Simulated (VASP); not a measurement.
# FeNi3 (Pm-3m) in VASP: further runs

The runs below take FeNi3 through single point, with PBE.

Program: VASP 6.6.1. These are calculated values, not measurements. Logs are shortened: lines on timing, memory, paths and dates and some standing lists are left out, and cuts for length are marked.

## 1. The cell of the first run

Symmetry: Pm-3m, No. 221, cubic system. The conventional cell has a = 3.521 Å, b = 3.521 Å, c = 3.521 Å, α = 90.00°, β = 90.00°, γ = 90.00°. Fe (site symmetry m-3m) has 12 Ni at 2.49 Å within 3.3 Å. Ni (site symmetry 4/mmm) has 4 Fe at 2.49 Å and 8 Ni at 2.49 Å within 3.3 Å.

## 2. Single point, PBE (10.91 Å³/atom)

INCAR

```
SYSTEM = FeNi3
PREC     = Accurate       ! precision mode
ENCUT    = 520            ! plane-wave cutoff, eV
EDIFF    = 1E-6           ! SCF threshold, eV
ISMEAR   = 0              ! smearing method
SIGMA    = 0.05           ! smearing width, eV
LREAL    = .FALSE.        ! projectors in reciprocal space
LASPH    = .TRUE.         ! aspherical terms in the spheres
NELM     = 60             ! most SCF steps
ALGO     = Normal         ! electronic algorithm
ISIF     = 2              ! what is computed and relaxed
LWAVE    = .FALSE.        ! write WAVECAR
LCHARG   = .FALSE.        ! write CHGCAR
GGA      = PE             ! functional
NBANDS   = 27             ! bands
```

KPOINTS

```
regular mesh
0
G
  12 12 12
  0 0 0
```

POSCAR

```
FeNi3
1.0
    3.5205874748      0.0000000000      0.0000000000
    0.0000000000      3.5205874748      0.0000000000
    0.0000000000      0.0000000000      3.5205874748
Fe Ni
1 3
Direct
    0.0000000000      0.0000000000      0.0000000000
    0.0000000000      0.5000000000      0.5000000000
    0.5000000000      0.0000000000      0.5000000000
    0.5000000000      0.5000000000      0.0000000000
```

Potentials or basis: VASP PAW PBE potentials, release 64 (Fe, Ni).

On the command line:

```sh
$ cat potpaw_PBE.64/Fe/POTCAR potpaw_PBE.64/Ni/POTCAR > POTCAR
$ mpirun -np 1 vasp_std > vasp.out
```

OUTCAR:

```text
SYSTEM = FeNi3
   PREC = Accurate
   ENCUT = 520
   EDIFF = 1E-6
   ISMEAR = 0
   LREAL = .FALSE.
   LASPH = .TRUE.
   NELM = 60
   ISIF = 2
   GGA = PE

 ion  position               nearest neighbor table
   1  0.000  0.000  0.000-   2 2.49   3 2.49   4 2.49   2 2.49   3 2.49   2 2.49   4 2.49   2 2.49
                             3 2.49   4 2.49   3 2.49   4 2.49
   2  0.000  0.500  0.500-   1 2.49   3 2.49   4 2.49   1 2.49   4 2.49   1 2.49   3 2.49   1 2.49
                             3 2.49   4 2.49   4 2.49   3 2.49
   3  0.500  0.000  0.500-   1 2.49   2 2.49   4 2.49   1 2.49   4 2.49   2 2.49   4 2.49   4 2.49
                             1 2.49   2 2.49   1 2.49   2 2.49
   4  0.500  0.500  0.000-   1 2.49   2 2.49   3 2.49   2 2.49   3 2.49   1 2.49   3 2.49   3 2.49
                             1 2.49   2 2.49   2 2.49   1 2.49

  LATTYP: Found a simple cubic cell.
 ALAT       =     3.5205874748

  Lattice vectors:

 A1 = (   3.5205874748,   0.0000000000,   0.0000000000)
 A2 = (   0.0000000000,   3.5205874748,   0.0000000000)
 A3 = (   0.0000000000,   0.0000000000,   3.5205874748)

Analysis of symmetry for initial positions (statically):
=====================================================================
 Subroutine PRICEL returns:
 Original cell was already a primitive cell.

 Routine SETGRP: Setting up the symmetry group for a
 simple cubic supercell.

 Subroutine GETGRP returns: Found 48 space group operations
 (whereof 48 operations were pure point group operations)
 out of a pool of 48 trial point group operations.

The static configuration has the point symmetry O_h .

Analysis of symmetry for dynamics (positions and initial velocities):
=====================================================================
 Subroutine PRICEL returns:
 Original cell was already a primitive cell.

 Routine SETGRP: Setting up the symmetry group for a
 simple cubic supercell.

 Subroutine GETGRP returns: Found 48 space group operations
 (whereof 48 operations were pure point group operations)
 out of a pool of 48 trial point group operations.

The dynamic configuration has the point symmetry O_h .

 Subroutine INISYM returns: Found 48 space group operations
 (whereof 48 operations are pure point group operations),
 and found     1 'primitive' translations

----------------------------------------------------------------------------------------

                                     Primitive cell

  volume of cell :      43.6360

  direct lattice vectors                    reciprocal lattice vectors
     3.520587475  0.000000000  0.000000000     0.284043503  0.000000000  0.000000000
     0.000000000  3.520587475  0.000000000     0.000000000  0.284043503  0.000000000
     0.000000000  0.000000000  3.520587475     0.000000000  0.000000000  0.284043503

  length of vectors
     3.520587475  3.520587475  3.520587475     0.284043503  0.284043503  0.284043503

  position of ions in fractional coordinates (direct lattice)
     0.000000000  0.000000000  0.000000000
     0.000000000  0.500000000  0.500000000
     0.500000000  0.000000000  0.500000000
     0.500000000  0.500000000  0.000000000

  ion indices of the primitive-cell ions
   primitive index   ion index
                 1           1
                 2           2
                 3           3
                 4           4

----------------------------------------------------------------------------------------

 KPOINTS: regular mesh

Automatic generation of k-mesh.
 Grid dimensions read from file:
 generate k-points for:   12   12   12

 Generating k-lattice:

  Cartesian coordinates                     Fractional coordinates (reciprocal lattice)
     0.023670292  0.000000000  0.000000000     0.083333333  0.000000000  0.000000000
     0.000000000  0.023670292  0.000000000     0.000000000  0.083333333  0.000000000
     0.000000000  0.000000000  0.023670292     0.000000000  0.000000000  0.083333333

  Length of vectors
     0.023670292  0.023670292  0.023670292

  Shift w.r.t. Gamma in fractional coordinates (k-lattice)
     0.000000000  0.000000000  0.000000000

 Subroutine IBZKPT returns following result:
 ===========================================

 Found     84 irreducible k-points:

 Following reciprocal coordinates:
            Coordinates               Weight
  0.000000  0.000000  0.000000      1.000000
  0.083333  0.000000  0.000000      6.000000
  0.166667  0.000000  0.000000      6.000000
  0.250000  0.000000  0.000000      6.000000
  0.333333  0.000000  0.000000      6.000000
  0.416667  0.000000  0.000000      6.000000
[... 16 lines left out ...]
  0.333333  0.333333  0.000000     12.000000
  0.416667  0.333333  0.000000     24.000000
 [... further k-points ...]
   k-points           NKPTS =     84   k-points in BZ     NKDIM =     84   number of bands    NBANDS=     27
   number of dos      NEDOS =    301   number of ions     NIONS =      4
   total plane-waves  NPLWV =  21952
   dimension x,y,z NGX =    28 NGY =   28 NGZ =   28
   dimension x,y,z NGXF=    56 NGYF=   56 NGZF=   56
   ions per type =               1   3
   NGX,Y,Z   is equivalent  to a cutoff of  13.22, 13.22, 13.22 a.u.
   NGXF,Y,Z  is equivalent  to a cutoff of  26.44, 26.44, 26.44 a.u.
 SYSTEM =  FeNi3
   PREC   = accura    normal or accurate (medium, high low for compatibility)
   ISTART =      0    job   : 0-new  1-cont  2-samecut
   ICHARG =      2    charge: 1-file 2-atom 10-const
   ISPIN  =      1    spin polarized calculation?
   LNONCOLLINEAR =      F non collinear calculations
   LSORBIT =      F    spin-orbit coupling
   LASPH  =      T    aspherical Exc in radial PAW
   ENCUT  =  520.0 eV  38.22 Ry    6.18 a.u.   6.55  6.55  6.55*2*pi/ulx,y,z
   NELM   =     60;   NELMIN=  2; NELMDL= -5     # of ELM steps
   EDIFF  = 0.1E-05   stopping-criterion for ELM
   LREAL  =      F    real-space projection
   EDIFFG = 0.1E-04   stopping-criterion for IOM
   NSW    =      0    number of steps for IOM
   IBRION =     -1    ionic relax: 0-MD 1-quasi-New 2-CG
   NFREE  =      0    steps in history (QN), initial steepest desc. (CG)
   ISIF   =      2    stress and relaxation
   ISYM   =      2    0-nonsym 1-usesym 2-fastsym
   POTIM  = 0.5000    time-step for ionic-motion
   TEBEG  =    0.0;   TEEND  =   0.0 temperature during run
   PSTRESS=    0.0 pullay stress
   NELECT =      38.0000    total number of electrons
   NUPDOWN=      -1.0000    fix difference up-down
   EMIN   =  10.00;   EMAX   =-10.00  energy-range for DOS
   EFERMI =   0.00;   METHOD = LEGACY
   ISMEAR =     0;   SIGMA  =   0.05  broadening in eV -4-tet -1-fermi 0-gaus
   EFERMI_NEDOS =   21; number of points for ismear=-14 and -15
   IALGO  =     38    algorithm
   IMIX   =      4    mixing-type and parameters
     AMIX     =   0.40;   BMIX     =  1.00
     AMIX_MAG =   1.60;   BMIX_MAG =  1.00
  volume/ion in A,a.u.               =      10.91        73.62
  Fermi-wavevector in a.u.,A,eV,Ry     =   1.563343  2.954290 33.253194  2.444041
  Thomas-Fermi vector in A             =   2.666128
   LORBIT       =      0    0 simple, 1 ext, 2 COOP (PROOUT), +10 PAW based schemes
   GGA     = PE    functional components
   LHFCALC =     F    Hartree Fock is set to
   AEXX    =    0.0000 exact exchange contribution
   IVDW    =     0    specifies the selected vdW correction
   LEPSILON=     F    determine dielectric tensor
   LRPA    =     F    only Hartree local field effects (RPA)
 non-spin polarized calculation
 Gauss-broadening in eV      SIGMA  =   0.05
  energy-cutoff  :      520.00
  volume of cell :       43.64
 maximum number of plane-waves:      1208
 NGX is ok and might be reduce to    28
   NGX = 13   NGY = 13   NGZ = 13

 number of electron      37.9999982 magnetization

 Free energy of the ion-electron system (eV)
  ---------------------------------------------------
  ext. energy  EPLUGINS =         0.00000000
  ---------------------------------------------------
  free energy    TOTEN  =       -23.94763212 eV

  energy without entropy =      -23.93397612  energy(sigma->0) =      -23.94080412

 E-fermi :   8.5005     XC(G=0): -13.2805

 val. band max:        8.5001018585   @ k =   0.3333   0.0833   0.0000
 cond. band min:       8.5025603889   @ k =   0.3333   0.3333   0.0000
 fundamental gap:      0.0024585304
 Fermi energy:         8.5005052895

 k-point     1 :       0.0000    0.0000    0.0000
  band No.  band energies     occupation
      1      -0.3549      2.00000
      2       4.0176      2.00000
      3       4.0176      2.00000
      4       4.1305      2.00000
      5       4.6662      2.00000
      6       4.6662      2.00000
[... 19 lines left out ...]
     26      18.1880      0.00000
     27      18.5009      0.00000

 k-point     2 :       0.0833    0.0000    0.0000
  band No.  band energies     occupation
      1      -0.2635      2.00000
      2       4.0359      2.00000
      3       4.0688      2.00000
      4       4.1668      2.00000
      5       4.6960      2.00000
      6       4.6983      2.00000
[... 19 lines left out ...]
     26      18.3664      0.00000
     27      18.9318      0.00000

 k-point     3 :       0.1667    0.0000    0.0000
  band No.  band energies     occupation
      1       0.0080      2.00000
      2       4.0530      2.00000
      3       4.2162      2.00000
      4       4.2893      2.00000
      5       4.7839      2.00000
      6       4.7949      2.00000
[... 19 lines left out ...]
     26      18.4316      0.00000
     27      20.3790      0.00000

 k-point     4 :       0.2500    0.0000    0.0000
  band No.  band energies     occupation
      1       0.4508      2.00000
      2       3.9975      2.00000
      3       4.4387      2.00000
      4       4.4870      2.00000
      5       4.9249      2.00000
      6       4.9566      2.00000
[... 19 lines left out ...]
     26      18.4985      0.00000
     27      20.5616      0.00000
[... 516 lines left out ...]
      4       5.2966      2.00000
      5       5.5440      2.00000
      6       5.6090      2.00000
[... 19 lines left out ...]
     26      17.8061      0.00000
     27      19.7570      0.00000

 k-point    23 :       0.3333    0.3333    0.0000
  band No.  band energies     occupation
      1       2.2982      2.00000
      2       4.5894      2.00000
      3       4.6605      2.00000
      4       5.1822      2.00000
      5       5.3373      2.00000
      6       5.4310      2.00000
[... 19 lines left out ...]
     26      19.4539      0.00000
     27      20.9250      0.00000

 k-point    24 :       0.4167    0.3333    0.0000
  band No.  band energies     occupation
      1       2.9197      2.00000
      2       4.1979      2.00000
      3       4.9532      2.00000
      4       5.2472      2.00000
      5       5.4867      2.00000
      6       5.5706      2.00000
[... 19 lines left out ...]
     26      19.6977      0.00000
     27      19.8575      0.00000

 [... further k-points ...]

------------------------ aborting loop because EDIFF is reached ----------------------------------------

  FORCE on cell =-STRESS in cart. coord.  units (eV):
  Direction    XX          YY          ZZ          XY          YZ          ZX
  --------------------------------------------------------------------------------------
  -------------------------------------------------------------------------------------
  Total       -1.1593631     -1.1593631     -1.1593631      0.0000000      0.0000000     -0.0000000
  in kB      -42.5681348    -42.5681348    -42.5681348      0.0000000      0.0000000     -0.0000000
  external PRESSURE =     -42.5681348 kB  Pullay stress =       0.0000000 kB

 VOLUME and BASIS-vectors are now :
 -----------------------------------------------------------------------------
  energy-cutoff  :      520.00
  volume of cell :       43.64
      direct lattice vectors                 reciprocal lattice vectors
     3.520587475  0.000000000  0.000000000     0.284043503  0.000000000  0.000000000
     0.000000000  3.520587475  0.000000000     0.000000000  0.284043503  0.000000000
     0.000000000  0.000000000  3.520587475     0.000000000  0.000000000  0.284043503

 POSITION                                       TOTAL-FORCE (eV/Angst)
 -----------------------------------------------------------------------------------
      0.00000      0.00000      0.00000         0.000000      0.000000      0.000000
      0.00000      1.76029      1.76029         0.000000      0.000000      0.000000
      1.76029      0.00000      1.76029         0.000000      0.000000      0.000000
      1.76029      1.76029      0.00000         0.000000      0.000000      0.000000
 -----------------------------------------------------------------------------------
    total drift:                                0.000000      0.000000      0.000000

  FREE ENERGIE OF THE ION-ELECTRON SYSTEM (eV)
  ---------------------------------------------------
  free  energy   TOTEN  =       -23.9476321174 eV

  energy  without entropy=      -23.9339761168  energy(sigma->0) =      -23.94080412
```

Wall time 2.3 min (1 thread of Intel Xeon 8259CL, shared host); peak memory 0.22 GiB.

Results:

* Free energy: -23.9476 eV
* Pressure: -4.3 GPa
* Band gap on the k mesh: zero (bands 19 and 20 overlap by 1.06 eV)

Caveat: the cell stands under tension; the run has no spin polarisation.

## 3. Single point, PBE

This run uses another cell than the first one, of 11.14 Å³/atom.

INCAR

```
SYSTEM = FeNi3
  PREC = Accurate
  ENCUT = 520
  EDIFF = 1E-6
  ISMEAR = 0
  SIGMA = 0.05
  LREAL = .False.
  LASPH = .True.
  NELM = 60
  ALGO = Normal
  ISIF = 2
  LWAVE = .False.
  LCHARG = .False.
  GGA = PE
  NBANDS = 27
```

KPOINTS

```
Automatic mesh
0
Gamma
  12 12 12
  0 0 0
```

POSCAR

```
FeNi3
1.0
    3.5450000000      0.0000000000      0.0000000000
    0.0000000000      3.5450000000      0.0000000000
    0.0000000000      0.0000000000      3.5450000000
Fe Ni
1 3
Direct
    0.0000000000      0.0000000000      0.0000000000
    0.0000000000      0.5000000000      0.5000000000
    0.5000000000      0.0000000000      0.5000000000
    0.5000000000      0.5000000000      0.0000000000
```

Potentials or basis: VASP PAW PBE potentials, release 64 (Fe, Ni).

On the command line:

```sh
$ cat potpaw_PBE.64/Fe/POTCAR potpaw_PBE.64/Ni/POTCAR > POTCAR
$ mpirun -np 1 vasp_std > vasp.out
```

Run time: 2.5 min. Hardware: 1 thread of Intel Xeon 8259CL, shared host; peak memory 0.22 GiB.

Results (log left out):

```
Free energy            : -23.9120 eV
Pressure               : -8.1 GPa
Band gap on the k mesh : zero (bands 19 and 20 overlap by 1.02 eV)
```

Levels at points of the mesh, in eV from the Fermi level:
```
           k point  band 16  band 17  band 18  band 19  band 20  band 21  band 22  band 23
(0.00, 0.00, 0.00)    -0.02     0.33     0.33     0.64     0.64     0.64     2.60     2.60
(0.50, 0.00, 0.00)    -0.64    -0.64    -0.58    -0.29    -0.05    -0.02     0.63     8.01
(0.50, 0.50, 0.00)    -1.03    -0.93    -0.49    -0.38    -0.38     1.26     1.26     1.85
(0.50, 0.50, 0.50)    -0.23    -0.10    -0.10    -0.10     0.31     0.31     0.31     0.36
```

Caveat: the cell stands under tension; the run has no spin polarisation.

## 4. Single point, PBE (11.12 Å³/atom)

This run uses another cell than the first one, of 11.12 Å³/atom.

INCAR

```
PREC = Accurate
ENCUT = 520
EDIFF = 1E-7
ISMEAR = 0
SIGMA = 0.05
LREAL = False
LASPH = True
NELM = 80
ALGO = Normal
ISIF = 2
LWAVE = False
LCHARG = True
GGA = PE
LELF = True
LVHAR = True
NBANDS = 27
```

KPOINTS

```
regular mesh
0
Gamma
  12 12 12
```

POSCAR

```
FeNi3
1.0
    3.5434490730      0.0000000000      0.0000000000
    0.0000000000      3.5434490730      0.0000000000
    0.0000000000      0.0000000000      3.5434490730
Fe Ni
1 3
Direct
    0.0000000000      0.0000000000      0.0000000000
    0.0000000000      0.5000000000      0.5000000000
    0.5000000000      0.0000000000      0.5000000000
    0.5000000000      0.5000000000      0.0000000000
```

On the command line:

```sh
$ cat potpaw_PBE.64/Fe/POTCAR potpaw_PBE.64/Ni/POTCAR > POTCAR
$ mpirun -np 1 vasp_std > vasp.out
```

Wall time 3.1 min (1 thread of Intel Xeon 8259CL, shared host); peak memory 0.22 GiB.

Results (log left out):

| Item | Value |
| --- | --- |
| Free energy | -23.9149 eV |
| Pressure | -7.9 GPa |
| Band gap on the k mesh | zero (bands 19 and 20 overlap by 1.03 eV) |

Levels at points of the mesh, in eV from the Fermi level:
| k point | band 15 | band 16 | band 17 | band 18 | band 19 | band 20 | band 21 | band 22 | band 23 | band 24 |
| --- | --- | --- | --- | --- | --- | --- | --- | --- | --- | --- |
| (0.00, 0.00, 0.00) | -0.02 | -0.02 | 0.33 | 0.33 | 0.64 | 0.64 | 0.64 | 2.60 | 2.60 | 2.60 |
| (0.50, 0.00, 0.00) | -1.05 | -0.64 | -0.64 | -0.58 | -0.29 | -0.05 | -0.02 | 0.63 | 8.01 | 8.01 |
| (0.50, 0.50, 0.00) | -1.36 | -1.03 | -0.93 | -0.49 | -0.38 | -0.38 | 1.26 | 1.26 | 1.85 | 1.98 |
| (0.50, 0.50, 0.50) | -0.23 | -0.23 | -0.10 | -0.10 | -0.10 | 0.31 | 0.31 | 0.31 | 0.36 | 0.36 |

Caveat: the cell stands under tension; the run has no spin polarisation. Spin polarisation is off, so any magnetic state and its effect on volume and gap are missing.

## 5. Overview

```csv
cell,gap on the mesh (eV),pressure (GPa)
"a = 3.521 Å, 4 atoms",none,-4.3
"a = 3.545 Å, 4 atoms",none,-8.1
"a = 3.543 Å, 4 atoms",none,-7.9
```

Alike in all rows: task single point; level PBE; potentials or basis VASP PAW PBE potentials, release 64 (Fe, Ni); no spin polarisation; k mesh 12 × 12 × 12; cutoff (eV) 520; smearing gaussian 0.05 eV.

Caveats: the cell stands under tension; the run has no spin polarisation.

Total energies depend on the potentials used, so only differences within one code and one set of settings carry meaning.
